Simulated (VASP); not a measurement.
# PtS2 in VASP: single point with PBE+D4

Aim: the single point of PtS2 with PBE+D4.

Program: VASP 6.6.1. These are calculated values, not measurements. Logs are shortened: lines on timing, memory, paths and dates and some standing lists are left out, and cuts for length are marked.

## 1. The cell of the first run

The cell holds a sheet with vacuum, 3 atoms: a = 3.539 Å, b = 3.539 Å, c = 28.720 Å, α = 90.00°, β = 90.00°, γ = 120.00°.

## 2. Single point, PBE+D4

Contents of INCAR:

```
SYSTEM = PtS2
  PREC = Accurate
  ENCUT = 400
  EDIFF = 1E-6
  ISMEAR = 0
  SIGMA = 0.03
  LREAL = .FALSE.
  LASPH = .TRUE.
  NELM = 120
  ALGO = Normal
  ISIF = 2
  LWAVE = .FALSE.
  LCHARG = .FALSE.
  LDIPOL = .TRUE.
  IDIPOL = 3
  DIPOL = 0.5 0.5 0.287
  GGA = PE
  IVDW = 13
  NBANDS = 18
  GGA_COMPAT = .FALSE.
  NELMDL = -8
```

Contents of KPOINTS:

```
regular mesh
0
G
  12 12 1
  0 0 0
```

Contents of POSCAR:

```
PtS2
1.0
    3.5391601587      0.0000000000      0.0000000000
   -1.7695800794      3.0650026055      0.0000000000
    0.0000000000      0.0000000000     28.7200000024
S Pt
2 1
Direct
    0.3333333333      0.6666666667      0.2433358440
    0.6666666667      0.3333333333      0.3297839331
    0.0000000000      0.0000000000      0.2865598886
```

Potentials or basis: VASP PAW PBE potentials, release 64 (S, Pt).

On the command line:

```bash
> cat potpaw_PBE.64/S/POTCAR potpaw_PBE.64/Pt/POTCAR > POTCAR
> mpirun -np 1 vasp_std > vasp.out
```

OUTCAR:

```text
SYSTEM = PtS2
   PREC = Accurate
   ENCUT = 400
   EDIFF = 1E-6
   ISMEAR = 0
   LREAL = .FALSE.
   LASPH = .TRUE.
   NELM = 120
   ISIF = 2
   GGA = PE
   IVDW = 13
   NELMDL = -8

 ion  position               nearest neighbor table
   1  0.333  0.667  0.243-   3 2.39   3 2.39   3 2.39
   2  0.667  0.333  0.330-   3 2.39   3 2.39   3 2.39
   3  0.000  0.000  0.287-   2 2.39   2 2.39   2 2.39   1 2.39   1 2.39   1 2.39

  LATTYP: Found a hexagonal cell.
 ALAT       =     3.5391601587
 C/A-ratio  =     8.1149195613

  Lattice vectors:

 A1 = (   3.5391601587,   0.0000000000,   0.0000000000)
 A2 = (  -1.7695800794,   3.0650026055,   0.0000000000)
 A3 = (   0.0000000000,   0.0000000000,  28.7200000024)

Analysis of symmetry for initial positions (statically):
=====================================================================
 Subroutine PRICEL returns:
 Original cell was already a primitive cell.

 Routine SETGRP: Setting up the symmetry group for a
 hexagonal supercell.

 Subroutine GETGRP returns: Found 12 space group operations
 (whereof  6 operations were pure point group operations)
 out of a pool of 24 trial point group operations.

The static configuration has the point symmetry C_3v.
 The point group associated with its full space group is D_3d.

Analysis of symmetry for dynamics (positions and initial velocities):
=====================================================================
 Subroutine PRICEL returns:
 Original cell was already a primitive cell.

 Routine SETGRP: Setting up the symmetry group for a
 hexagonal supercell.

 Subroutine GETGRP returns: Found 12 space group operations
 (whereof  6 operations were pure point group operations)
 out of a pool of 24 trial point group operations.

The dynamic configuration has the point symmetry C_3v.
 The point group associated with its full space group is D_3d.

 Subroutine INISYM returns: Found 12 space group operations
 (whereof  6 operations are pure point group operations),
 and found     1 'primitive' translations

----------------------------------------------------------------------------------------

                                     Primitive cell

  volume of cell :     311.5412

  direct lattice vectors                    reciprocal lattice vectors
     3.539160159  0.000000000  0.000000000     0.282552909  0.163131998  0.000000000
    -1.769580079  3.065002606  0.000000000     0.000000000  0.326263997  0.000000000
     0.000000000  0.000000000 28.720000002     0.000000000  0.000000000  0.034818942

  length of vectors
     3.539160159  3.539160159 28.720000002     0.326263997  0.326263997  0.034818942

  position of ions in fractional coordinates (direct lattice)
     0.333333333  0.666666667  0.243335844
     0.666666667  0.333333333  0.329783933
     0.000000000  0.000000000  0.286559889

  ion indices of the primitive-cell ions
   primitive index   ion index
                 1           1
                 2           2
                 3           3

----------------------------------------------------------------------------------------

 KPOINTS: regular mesh

Automatic generation of k-mesh.
 Grid dimensions read from file:
 generate k-points for:   12   12    1

 Generating k-lattice:

  Cartesian coordinates                     Fractional coordinates (reciprocal lattice)
     0.023546076  0.013594333  0.000000000     0.083333333  0.000000000  0.000000000
     0.000000000  0.027188666  0.000000000     0.000000000  0.083333333  0.000000000
     0.000000000  0.000000000  0.034818942     0.000000000  0.000000000  1.000000000

  Length of vectors
     0.027188666  0.027188666  0.034818942

  Shift w.r.t. Gamma in fractional coordinates (k-lattice)
     0.000000000  0.000000000  0.000000000

 Subroutine IBZKPT returns following result:
 ===========================================

 Found     19 irreducible k-points:

 Following reciprocal coordinates:
            Coordinates               Weight
  0.000000  0.000000  0.000000      1.000000
  0.083333  0.000000  0.000000      6.000000
  0.166667  0.000000  0.000000      6.000000
  0.250000  0.000000  0.000000      6.000000
  0.333333  0.000000  0.000000      6.000000
  0.416667  0.000000  0.000000      6.000000
[... 11 lines left out ...]
  0.333333  0.250000  0.000000     12.000000
  0.333333  0.333333  0.000000      2.000000
   k-points           NKPTS =     19   k-points in BZ     NKDIM =     19   number of bands    NBANDS=     18
   number of dos      NEDOS =    301   number of ions     NIONS =      3
   total plane-waves  NPLWV = 110592
   dimension x,y,z NGX =    24 NGY =   24 NGZ =  192
   dimension x,y,z NGXF=    48 NGYF=   48 NGZF=  384
   ions per type =               2   1
   NGX,Y,Z   is equivalent  to a cutoff of  11.27, 11.27, 11.11 a.u.
   NGXF,Y,Z  is equivalent  to a cutoff of  22.55, 22.55, 22.23 a.u.
 SYSTEM =  PtS2
   PREC   = accura    normal or accurate (medium, high low for compatibility)
   ISTART =      0    job   : 0-new  1-cont  2-samecut
   ICHARG =      2    charge: 1-file 2-atom 10-const
   ISPIN  =      1    spin polarized calculation?
   LNONCOLLINEAR =      F non collinear calculations
   LSORBIT =      F    spin-orbit coupling
   LASPH  =      T    aspherical Exc in radial PAW
   ENCUT  =  400.0 eV  29.40 Ry    5.42 a.u.   5.77  5.77 46.84*2*pi/ulx,y,z
   NELM   =    120;   NELMIN=  2; NELMDL= -8     # of ELM steps
   EDIFF  = 0.1E-05   stopping-criterion for ELM
   LREAL  =      F    real-space projection
   EDIFFG = 0.1E-04   stopping-criterion for IOM
   NSW    =      0    number of steps for IOM
   IBRION =     -1    ionic relax: 0-MD 1-quasi-New 2-CG
   NFREE  =      0    steps in history (QN), initial steepest desc. (CG)
   ISIF   =      2    stress and relaxation
   ISYM   =      2    0-nonsym 1-usesym 2-fastsym
   POTIM  = 0.5000    time-step for ionic-motion
   TEBEG  =    0.0;   TEEND  =   0.0 temperature during run
   PSTRESS=    0.0 pullay stress
   NELECT =      22.0000    total number of electrons
   NUPDOWN=      -1.0000    fix difference up-down
   EMIN   =  10.00;   EMAX   =-10.00  energy-range for DOS
   EFERMI =   0.00;   METHOD = LEGACY
   ISMEAR =     0;   SIGMA  =   0.03  broadening in eV -4-tet -1-fermi 0-gaus
   EFERMI_NEDOS =   21; number of points for ismear=-14 and -15
   IALGO  =     38    algorithm
   IMIX   =      4    mixing-type and parameters
     AMIX     =   0.40;   BMIX     =  1.00
     AMIX_MAG =   1.60;   BMIX_MAG =  1.00
  volume/ion in A,a.u.               =     103.85       700.79
  Fermi-wavevector in a.u.,A,eV,Ry     =   0.676670  1.278722  6.229875  0.457883
  Thomas-Fermi vector in A             =   1.754052
   LORBIT       =      0    0 simple, 1 ext, 2 COOP (PROOUT), +10 PAW based schemes
   GGA     = PE    functional components
   LHFCALC =     F    Hartree Fock is set to
   AEXX    =    0.0000 exact exchange contribution
   IVDW    =    13    specifies the selected vdW correction
   LEPSILON=     F    determine dielectric tensor
   LRPA    =     F    only Hartree local field effects (RPA)
 non-spin polarized calculation
 Gauss-broadening in eV      SIGMA  =   0.03
  energy-cutoff  :      400.00
  volume of cell :      311.54
 maximum number of plane-waves:      5708
 NGX is ok and might be reduce to    24

 dipolmoment           0.000000      0.000000     -0.000000 electrons x Angstroem

 number of electron      21.9999994 magnetization

 dipolmoment           0.000000      0.000000      0.000000 electrons x Angstroem

 Free energy of the ion-electron system (eV)
  ---------------------------------------------------
  ext. energy  EPLUGINS =         0.00000000
  ---------------------------------------------------
  free energy    TOTEN  =       -15.45140042 eV

  energy without entropy =      -15.45140042  energy(sigma->0) =      -15.45140042

 E-fermi :  -3.9921     XC(G=0):  -2.3316

 val. band max:       -4.1952438405   @ k =   0.0833   0.0833   0.0000
 cond. band min:      -2.3658575527   @ k =   0.2500   0.0000   0.0000
 fundamental gap:      1.8293862878
 Fermi energy:        -3.9921326763

 k-point     1 :       0.0000    0.0000    0.0000
  band No.  band energies     occupation
      1     -18.2311      2.00000
      2     -16.0232      2.00000
      3      -9.7323      2.00000
      4      -9.7323      2.00000
      5      -9.4611      2.00000
      6      -7.0660      2.00000
[... 10 lines left out ...]
     17       2.1376      0.00000
     18       2.5414      0.00000

 k-point     2 :       0.0833    0.0000    0.0000
  band No.  band energies     occupation
      1     -18.1433      2.00000
      2     -16.0416      2.00000
      3      -9.7275      2.00000
      4      -9.6778      2.00000
      5      -9.3798      2.00000
      6      -7.1998      2.00000
[... 10 lines left out ...]
     17       2.3902      0.00000
     18       2.6846      0.00000

 k-point     3 :       0.1667    0.0000    0.0000
  band No.  band energies     occupation
      1     -17.8908      2.00000
      2     -16.0925      2.00000
      3      -9.6941      2.00000
      4      -9.5326      2.00000
      5      -9.1487      2.00000
      6      -7.6438      2.00000
[... 10 lines left out ...]
     17       2.8246      0.00000
     18       2.9185      0.00000

 k-point     4 :       0.2500    0.0000    0.0000
  band No.  band energies     occupation
      1     -17.5097      2.00000
      2     -16.1615      2.00000
      3      -9.6280      2.00000
      4      -9.3557      2.00000
      5      -8.8715      2.00000
      6      -8.2535      2.00000
[... 10 lines left out ...]
     17       3.1755      0.00000
     18       3.4667      0.00000

 k-point     5 :       0.3333    0.0000    0.0000
  band No.  band energies     occupation
      1     -17.0757      2.00000
      2     -16.2235      2.00000
      3      -9.8166      2.00000
      4      -9.2297      2.00000
      5      -8.8976      2.00000
      6      -8.1762      2.00000
[... 10 lines left out ...]
     17       3.6949      0.00000
     18       3.9764      0.00000

 k-point     6 :       0.4167    0.0000    0.0000
  band No.  band energies     occupation
      1     -16.7277      2.00000
      2     -16.2412      2.00000
      3     -10.3340      2.00000
      4      -9.1841      2.00000
      5      -8.6022      2.00000
      6      -7.9238      2.00000
[... 10 lines left out ...]
     17       4.2745      0.00000
     18       4.9448      0.00000

 k-point     7 :       0.5000    0.0000    0.0000
  band No.  band energies     occupation
      1     -16.6097      2.00000
      2     -16.2205      2.00000
      3     -10.5694      2.00000
      4      -9.1777      2.00000
      5      -8.2661      2.00000
      6      -8.0118      2.00000
[... 10 lines left out ...]
     17       4.9500      0.00000
     18       5.5077      0.00000

 k-point     8 :       0.0833    0.0833    0.0000
  band No.  band energies     occupation
      1     -17.9730      2.00000
      2     -16.0763      2.00000
      3      -9.7031      2.00000
      4      -9.5822      2.00000
      5      -9.2246      2.00000
      6      -7.3884      2.00000
[... 10 lines left out ...]
     17       2.7836      0.00000
     18       3.0832      0.00000
[... 124 lines left out ...]
     17       4.2822      0.00000
     18       4.3979      0.00000

 k-point    15 :       0.3333    0.1667    0.0000
  band No.  band energies     occupation
      1     -16.5797      2.00000
      2     -16.2727      2.00000
      3     -10.0731      2.00000
      4      -9.3030      2.00000
      5      -8.5226      2.00000
      6      -7.8521      2.00000
[... 10 lines left out ...]
     17       4.7072      0.00000
     18       5.2479      0.00000

 k-point    16 :       0.4167    0.1667    0.0000
  band No.  band energies     occupation
      1     -16.4790      2.00000
      2     -16.2501      2.00000
      3     -10.2621      2.00000
      4      -9.3022      2.00000
      5      -8.3648      2.00000
      6      -7.8088      2.00000
[... 10 lines left out ...]
     17       4.9510      0.00000
     18       5.1587      0.00000

 k-point    17 :       0.2500    0.2500    0.0000
  band No.  band energies     occupation
      1     -16.5676      2.00000
      2     -16.2921      2.00000
      3      -9.8023      2.00000
      4      -9.3121      2.00000
      5      -8.7491      2.00000
      6      -7.9485      2.00000
[... 10 lines left out ...]
     17       5.1501      0.00000
     18       5.2025      0.00000

 k-point    18 :       0.3333    0.2500    0.0000
  band No.  band energies     occupation
      1     -16.3798      2.00000
      2     -16.2897      2.00000
      3      -9.8950      2.00000
      4      -9.3440      2.00000
      5      -8.8646      2.00000
      6      -7.7506      2.00000
[... 10 lines left out ...]
     17       5.2331      0.00000
     18       5.6681      0.00000

 k-point    19 :       0.3333    0.3333    0.0000
  band No.  band energies     occupation
      1     -16.2999      2.00000
      2     -16.2999      2.00000
      3      -9.5543      2.00000
      4      -9.3612      2.00000
      5      -9.3612      2.00000
      6      -7.6495      2.00000
[... 10 lines left out ...]
     17       5.2774      0.00000
     18       5.3874      0.00000

------------------------ aborting loop because EDIFF is reached ----------------------------------------

 vacuum level on the upper side and lower side of the slab       (xc-potential included)        -0.008        -0.008

  DFT-D4 for vdW energy calculation

  Edisp (eV):   -0.92663

  FORCE on cell =-STRESS in cart. coord.  units (eV):
  Direction    XX          YY          ZZ          XY          YZ          ZX
  --------------------------------------------------------------------------------------
  -------------------------------------------------------------------------------------
  Total      -0.18035    -0.18035    -0.12504     0.00000     0.00000    -0.00000
  in kB      -0.92747    -0.92747    -0.64303     0.00000     0.00000    -0.00000
  external pressure =       -0.83 kB  Pullay stress =        0.00 kB

 VOLUME and BASIS-vectors are now :
 -----------------------------------------------------------------------------
  energy-cutoff  :      400.00
  volume of cell :      311.54
      direct lattice vectors                 reciprocal lattice vectors
     3.539160159  0.000000000  0.000000000     0.282552909  0.163131998  0.000000000
    -1.769580079  3.065002606  0.000000000     0.000000000  0.326263997  0.000000000
     0.000000000  0.000000000 28.720000002     0.000000000  0.000000000  0.034818942

 POSITION                                       TOTAL-FORCE (eV/Angst)
 -----------------------------------------------------------------------------------
     -0.00000      2.04334      6.98861         0.000000     -0.000000      0.047335
      1.76958      1.02167      9.47139        -0.000000      0.000000     -0.047335
      0.00000      0.00000      8.23000        -0.000000      0.000000      0.000000
 -----------------------------------------------------------------------------------
    total drift:                               -0.000000     -0.000000      0.000026

  FREE ENERGIE OF THE ION-ELECTRON SYSTEM (eV)
  ---------------------------------------------------
  free  energy   TOTEN  =       -16.3780312352 eV

  energy  without entropy=      -16.3780312352  energy(sigma->0) =      -16.37803124

 vacuum level on the upper side and lower side of the slab         2.141         2.141
```

Wall time 3.2 min (1 thread of Intel Xeon (Emerald Rapids), shared host); peak memory 0.34 GiB.

Results:

| Quantity | Value |
| --- | --- |
| Free energy | -16.3780 eV |
| Largest force | 0.047 eV/Å |
| Band gap on the k mesh | 1.83 eV (least direct gap 1.98 eV) |
| Dispersion energy per atom | -0.309 eV |

Forces in eV/Å, atoms in the order of the input:
```
S    0.000  0.000  0.047
S    0.000  0.000 -0.047
Pt   0.000  0.000  0.000
```

Levels at points of the mesh, in eV from the valence-band top:
| k point | band 8 | band 9 | band 10 | band 11 | band 12 | band 13 | band 14 | band 15 |
| --- | --- | --- | --- | --- | --- | --- | --- | --- |
| (0.00, 0.00, 0.00) | -0.82 | -0.70 | -0.22 | -0.22 | 3.26 | 3.26 | 5.44 | 5.80 |
| (0.50, 0.00, 0.00) | -2.11 | -1.95 | -1.67 | -1.43 | 2.91 | 3.04 | 5.56 | 6.79 |

Caveat: spin-orbit coupling is left out, which moves the levels of the heavy elements.
